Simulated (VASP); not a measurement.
# NiO (Fm-3m) in VASP: a series of runs, part 3 of 3

VASP 6.6.1. The steps go on from the part before.

**5. Single point, PBE**

This run uses another cell than the first one, of 8.97 Å³/atom, 1.038 times its volume.

File INCAR:

```
  ALGO = Normal
  EDIFF = 1E-7
  ENCUT = 520
  GGA = PE
  ISIF = 2
  ISMEAR = 0
  LASPH = T
  LCHARG = F
  LREAL = F
  LWAVE = F
  NBANDS = 15
  NELM = 100
  PREC = Accurate
  SIGMA = 0.05
```

File KPOINTS:

```
k-points
0
Gamma
  14 14 14
```

File POSCAR:

```
NiO
1.0
    0.0000000000      2.0774385013      2.0774385013
    2.0774385013      0.0000000000      2.0774385013
    2.0774385013      2.0774385013      0.0000000000
Ni O
1 1
Direct
    0.0000000000      0.0000000000      0.0000000000
    0.5000000000      0.5000000000      0.5000000000
```

Potentials or basis: VASP PAW PBE potentials, release 64 (Ni, O).

Started as:

```bash
$ cat potpaw_PBE.64/Ni/POTCAR potpaw_PBE.64/O/POTCAR > POTCAR
$ mpirun -np 1 vasp_std > vasp.out
```

OUTCAR:

```text
EDIFF = 1E-7
   ENCUT = 520
   GGA = PE
   ISIF = 2
   ISMEAR = 0
   LASPH = T
   LREAL = F
   NELM = 100
   PREC = Accurate

 ion  position               nearest neighbor table
   1  0.000  0.000  0.000-   2 2.08   2 2.08   2 2.08   2 2.08   2 2.08   2 2.08
   2  0.500  0.500  0.500-   1 2.08   1 2.08   1 2.08   1 2.08   1 2.08   1 2.08

  LATTYP: Found a face centered cubic cell.
 ALAT       =     4.1548770026

  Lattice vectors:

 A1 = (   0.0000000000,   2.0774385013,   2.0774385013)
 A2 = (   2.0774385013,   0.0000000000,   2.0774385013)
 A3 = (   2.0774385013,   2.0774385013,   0.0000000000)

Analysis of symmetry for initial positions (statically):
=====================================================================
 Subroutine PRICEL returns:
 Original cell was already a primitive cell.

 Routine SETGRP: Setting up the symmetry group for a
 face centered cubic supercell.

 Subroutine GETGRP returns: Found 48 space group operations
 (whereof 48 operations were pure point group operations)
 out of a pool of 48 trial point group operations.

The static configuration has the point symmetry O_h .

Analysis of symmetry for dynamics (positions and initial velocities):
=====================================================================
 Subroutine PRICEL returns:
 Original cell was already a primitive cell.

 Routine SETGRP: Setting up the symmetry group for a
 face centered cubic supercell.

 Subroutine GETGRP returns: Found 48 space group operations
 (whereof 48 operations were pure point group operations)
 out of a pool of 48 trial point group operations.

The dynamic configuration has the point symmetry O_h .

 Subroutine INISYM returns: Found 48 space group operations
 (whereof 48 operations are pure point group operations),
 and found     1 'primitive' translations

----------------------------------------------------------------------------------------

                                     Primitive cell

  volume of cell :      17.9314
[... 119 lines left out ...]
   LRPA    =     F    only Hartree local field effects (RPA)
 non-spin polarized calculation
 Gauss-broadening in eV      SIGMA  =   0.05
  energy-cutoff  :      520.00
  volume of cell :       17.93
 maximum number of plane-waves:       531
 NGX is ok and might be reduce to    24
   NGX = 11   NGY = 11   NGZ = 11

 number of electron      15.9999995 magnetization

 Free energy of the ion-electron system (eV)
  ---------------------------------------------------
  ext. energy  EPLUGINS =         0.00000000
  ---------------------------------------------------
  free energy    TOTEN  =       -11.37986794 eV

  energy without entropy =      -11.37671282  energy(sigma->0) =      -11.37829038

 E-fermi :   8.0663     XC(G=0): -12.7775

 val. band max:        8.0532042537   @ k =   0.2857   0.0714   0.0000
 cond. band min:       8.0670423515   @ k =  -0.3571   0.2857   0.1429
 fundamental gap:      0.0138380978
 Fermi energy:         8.0662899852

 k-point     1 :       0.0000    0.0000    0.0000
  band No.  band energies     occupation
      1     -12.4945      2.00000
      2       4.9300      2.00000
      3       4.9300      2.00000
      4       4.9300      2.00000
      5       6.1939      2.00000
      6       6.1939      2.00000
      7       6.1939      2.00000
      8       6.5289      2.00000
      9       6.5290      2.00000
     10       9.8260      0.00000
     11      25.9996      0.00000
     12      27.3243      0.00000
     13      27.3243      0.00000
     14      27.3243      0.00000
[... 401 lines left out ...]
      2       1.7065      2.00000
      3       3.4065      2.00000
      4       3.6599      2.00000
      5       6.1475      2.00000
      6       6.8174      2.00000
      7       7.0777      2.00000
      8       7.5827      2.00000
      9       8.2597      0.00000
     10      13.2632      0.00000
     11      20.8535      0.00000
     12      22.8062      0.00000
     13      24.6502      0.00000
     14      27.0195      0.00000
     15      32.6640      0.00000

 [... further k-points ...]

------------------------ aborting loop because EDIFF is reached ----------------------------------------

  FORCE on cell =-STRESS in cart. coord.  units (eV):
  Direction    XX          YY          ZZ          XY          YZ          ZX
  --------------------------------------------------------------------------------------
  -------------------------------------------------------------------------------------
  Total        0.0878748      0.0878748      0.0878748      0.0000000      0.0000000     -0.0000000
  in kB        7.8516369      7.8516369      7.8516369      0.0000000      0.0000000     -0.0000000
  external PRESSURE =       7.8516369 kB  Pullay stress =       0.0000000 kB

 VOLUME and BASIS-vectors are now :
 -----------------------------------------------------------------------------
  energy-cutoff  :      520.00
  volume of cell :       17.93
      direct lattice vectors                 reciprocal lattice vectors
     0.000000000  2.077438501  2.077438501    -0.240681012  0.240681012  0.240681012
     2.077438501  0.000000000  2.077438501     0.240681012 -0.240681012  0.240681012
     2.077438501  2.077438501  0.000000000     0.240681012  0.240681012 -0.240681012

 POSITION                                       TOTAL-FORCE (eV/Angst)
 -----------------------------------------------------------------------------------
      0.00000      0.00000      0.00000        -0.000000     -0.000000     -0.000000
      2.07744      2.07744      2.07744         0.000000      0.000000      0.000000
 -----------------------------------------------------------------------------------
    total drift:                                0.000000     -0.000000     -0.000000

  FREE ENERGIE OF THE ION-ELECTRON SYSTEM (eV)
  ---------------------------------------------------
  free  energy   TOTEN  =       -11.3798679439 eV

  energy  without entropy=      -11.3767128230  energy(sigma->0) =      -11.37829038
```

OSZICAR:

```text
N       E                     dE             d eps       ncg     rms          rms(c)
DAV:   1     0.779933932522E+02    0.77993E+02   -0.77856E+03  3256   0.138E+03
DAV:   2    -0.951521466515E+01   -0.87509E+02   -0.76994E+02  3414   0.261E+02
DAV:   3    -0.135287716952E+02   -0.40136E+01   -0.39051E+01  3729   0.603E+01
DAV:   4    -0.135648871173E+02   -0.36115E-01   -0.36103E-01  3760   0.557E+00
DAV:   5    -0.135656818297E+02   -0.79471E-03   -0.79471E-03  3870   0.847E-01    0.130E+01
DAV:   6    -0.128817945741E+02    0.68389E+00   -0.12326E+01  3236   0.684E+01    0.148E+01
DAV:   7    -0.114419638812E+02    0.14398E+01   -0.57045E+00  3380   0.589E+01    0.501E+00
DAV:   8    -0.113829663963E+02    0.58997E-01   -0.35194E-01  3973   0.106E+01    0.179E+00
DAV:   9    -0.113804606910E+02    0.25057E-02   -0.28585E-02  3845   0.231E+00    0.238E-01
DAV:  10    -0.113799425283E+02    0.51816E-03   -0.33686E-03  4030   0.126E+00    0.101E-01
DAV:  11    -0.113798755750E+02    0.66953E-04   -0.46389E-04  4663   0.333E-01    0.436E-02
DAV:  12    -0.113798671607E+02    0.84143E-05   -0.35760E-05  4080   0.901E-02    0.372E-03
DAV:  13    -0.113798678831E+02   -0.72242E-06   -0.20122E-06  3702   0.148E-02    0.124E-03
DAV:  14    -0.113798679439E+02   -0.60825E-07   -0.88237E-08  2407   0.620E-03
   1 F= -.11379868E+02 E0= -.11378290E+02  d E =-.315512E-02
```

Wall time 16 s (1 thread of Intel Xeon Platinum 8488C (Sapphire Rapids), shared host); peak memory 0.16 GiB.

Results:

```yaml
Free_energy: -11.3799 eV
Pressure: 0.8 GPa
Band_gap_on_the_k_mesh: zero (band 8 reaches 9.42 eV, above the bottom of band 9 at 6.53 eV)
```

Levels at points of the mesh, in eV from the Fermi level:
| k point | band 5 | band 6 | band 7 | band 8 | band 9 | band 10 | band 11 | band 12 |
| --- | --- | --- | --- | --- | --- | --- | --- | --- |
| (0.00, 0.00, 0.00) | -1.87 | -1.87 | -1.87 | -1.54 | -1.54 | 1.76 | 17.93 | 19.26 |
| (0.50, 0.00, 0.00) | -1.02 | -1.02 | -0.65 | 1.35 | 1.35 | 5.73 | 10.25 | 14.34 |
| (0.50, 0.50, 0.00) | -2.87 | -1.13 | -0.75 | -0.75 | -0.59 | 6.56 | 10.69 | 12.58 |

Caveat: the run has no spin polarisation; semilocal functionals often make such compounds metallic where correlation or magnetic order opens a gap, which also shifts bond lengths.

**6. Single point, PBE**

This run uses another cell than the first one, of 8.99 Å³/atom, 1.042 times its volume.

File INCAR:

```
SYSTEM = NiO
ALGO = Normal
EDIFF = 1E-7
ENCUT = 520
GGA = PE
ISIF = 2
ISMEAR = 0
LASPH = .True.
LCHARG = .False.
LREAL = .False.
LWAVE = .False.
NBANDS = 15
NELM = 100
PREC = Accurate
SIGMA = 0.05
```

File KPOINTS:

```
k-points
0
Gamma
  14 14 14
  0 0 0
```

File POSCAR:

```
NiO
1.0
    0.0000000000      2.0796301279      2.0796301279
    2.0796301279      0.0000000000      2.0796301279
    2.0796301279      2.0796301279      0.0000000000
Ni O
1 1
Direct
    0.0000000000      0.0000000000      0.0000000000
    0.5000000000      0.5000000000      0.5000000000
```

Potentials or basis: VASP PAW PBE potentials, release 64 (Ni, O).

Started as:

```bash
$ cat potpaw_PBE.64/Ni/POTCAR potpaw_PBE.64/O/POTCAR > POTCAR
$ mpirun -np 1 vasp_std > vasp.out
```

Run time: 16 s. Hardware: 1 thread of Intel Xeon Platinum 8488C (Sapphire Rapids), shared host; peak memory 0.16 GiB.

The run converged. Its results:

```yaml
Free_energy: -11.3801 eV
Pressure: 0.1 GPa
Band_gap_on_the_k_mesh: zero (band 8 reaches 9.36 eV, above the bottom of band 9 at 6.49 eV)
```

Levels at points of the mesh, in eV from the Fermi level:
```
           k point  band 4  band 5  band 6  band 7  band 8  band 9  band 10  band 11  band 12  band 13
(0.00, 0.00, 0.00)   -3.12   -1.86   -1.86   -1.86   -1.53   -1.53     1.74    17.93    19.24    19.24
(0.50, 0.00, 0.00)   -5.47   -1.02   -1.02   -0.64    1.34    1.34     5.73    10.22    14.32    14.32
(0.50, 0.50, 0.00)   -4.41   -2.85   -1.13   -0.75   -0.75   -0.59     6.55    10.67    12.56    16.91
```

Caveat: the run has no spin polarisation; semilocal functionals often make such compounds metallic where correlation or magnetic order opens a gap, which also shifts bond lengths. Spin polarisation is off, so any magnetic state and its effect on volume and gap are missing.

**7. Overview**

| cell | gap on the mesh (eV) | pressure (GPa) |
| --- | --- | --- |
| a = 2.901 Å, angles 60.0°, 2 atoms | none | 9.4 |
| a = 2.921 Å, angles 60.0°, 2 atoms | none | 4.5 |
| a = 2.950 Å, angles 60.0°, 2 atoms | none | -1.7 |
| a = 2.938 Å, angles 60.0°, 2 atoms | none | 0.8 |
| a = 2.941 Å, angles 60.0°, 2 atoms | none | 0.1 |

Alike in all rows: task single point; level PBE; potentials or basis VASP PAW PBE potentials, release 64 (Ni, O); no spin polarisation; k mesh 14 × 14 × 14; cutoff (eV) 520; smearing gaussian 0.05 eV.

Caveats: the run has no spin polarisation; semilocal functionals often make such compounds metallic where correlation or magnetic order opens a gap, which also shifts bond lengths.

Total energies depend on the potentials used, so only differences within one code and one set of settings carry meaning.

**8. Comparison with measurements**

Step 4. Measured gap of NiO: 4.3 eV (quoted in “Local correlations, non-local screening, multiplets, and band formation in NiO”, 2012, arxiv:1210.6675). This calculation gives 0.00 eV (-4.30 eV). So large a miss can be the level of theory's own, or it may mean another phase, state or a wrong row. The value is that of PBE on a finite k mesh, which can miss the band edges, without temperature or zero-point motion. Semilocal functionals fall short of measured gaps as a rule.

Step 5. A measured gap of NiO is 4.3 eV (quoted in “Local correlations, non-local screening, multiplets, and band formation in NiO”, 2012, arxiv:1210.6675); the calculated 0.00 eV misses it by -4.30 eV. So large a miss can be the level of theory's own, or it may mean another phase, state or a wrong row. The value is that of PBE on a finite k mesh, which can miss the band edges, without temperature or zero-point motion. Semilocal functionals fall short of measured gaps as a rule.

Step 6. A measured gap of NiO is 4.3 eV (quoted in “Local correlations, non-local screening, multiplets, and band formation in NiO”, 2012, arxiv:1210.6675); the calculated 0.00 eV misses it by -4.30 eV. So large a miss can be the level of theory's own, or it may mean another phase, state or a wrong row. The value is that of PBE on a finite k mesh, which can miss the band edges, without temperature or zero-point motion. Semilocal functionals fall short of measured gaps as a rule.
